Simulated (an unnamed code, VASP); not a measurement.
# Two plane-wave programs on Sr

```
CELL_PARAMETERS angstrom
4.20949 0.00000 0.00000
-2.10475 3.64553 0.00000
0.00000 0.00000 13.76949
ATOMIC_POSITIONS crystal
Sr 0.00000 0.00000 0.00000
Sr 0.00000 0.00000 0.50000
Sr 0.33333 0.66667 0.25000
Sr 0.66667 0.33333 0.75000
```

Alike in both runs: task single point; functional LDA; k mesh 10 × 10 × 3; occupations fermi-dirac, width 0.1 eV; no spin polarisation.

|  | VASP | unnamed code |
| --- | --- | --- |
| version | VASP 6.6.1 | unnamed code |
| potentials or method | VASP PAW LDA potentials, release 64 (Sr_sv), cutoff 520 eV | plane waves (420 eV) with PAW, scalar-relativistic |
| valence electrons in the cell | 40 | 40 |

```tsv
	VASP	unnamed code	unnamed code less VASP
pressure (GPa)	-0.9	-0.9	+0.01
```

LDA's correlation is that of Perdew and Zunger in VASP and of Perdew and Wang (1992) in the unnamed code.
